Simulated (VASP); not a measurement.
Ni:

```xyz
1
Lattice="-1.3985 1.3985 1.3985 1.3985 -1.3985 1.3985 1.3985 1.3985 -1.3985" Properties=species:S:1:pos:R:3 pbc="T T T"
Ni    0.0000    0.0000    0.0000
```

```yaml
Program: VASP 6.6.1
Task: relaxation of cell and atoms
Functional: PBEsol
Potentials_or_basis: VASP PAW PBE potentials, release 64 (Ni)
Cutoff: 600 eV
k_mesh: 16 × 16 × 16
Occupations: fermi-dirac, width 0.1 eV
Spin: no spin polarisation
```

At the start: pressure -9.9 GPa; volume 10.94 Å³/atom.

Task: How do energy, volume and symmetry change on relaxing?

Result: Over 3 steps the energy falls by 17.3 meV/atom and the volume is 10.41 Å³/atom (-4.8 %); space group Im-3m (No. 229, to 0.05 Å).

Step by step:
| step | energy change (eV) | largest force (eV/Å) | pressure (GPa) | volume (Å³) |
| --- | --- | --- | --- | --- |
| 1 | 0.0000 | 0.0000 | -9.87 | 10.94 |
| 2 | 0.0013 | 0.0000 | 12.50 | 9.91 |
| 3 | -0.0173 | 0.0000 | -0.09 | 10.41 |

Final structure:
```
Ni
1.0
    -1.37557    1.37557    1.37557
     1.37557   -1.37557    1.37557
     1.37557    1.37557   -1.37557
Ni
1
Direct
  0.00000 0.00000 0.00000
```

Caveat: the PAW data sets were made with another functional, which shifts forces and pressure a little; the run has no spin polarisation.

Cost: the PBEsol cell relaxation behind this needed 15 s on one MPI rank of Intel Xeon 6975P-C (Granite Rapids). Command: `mpirun -np 1 vasp_std > vasp.out`. The host was shared, so the time is rough.
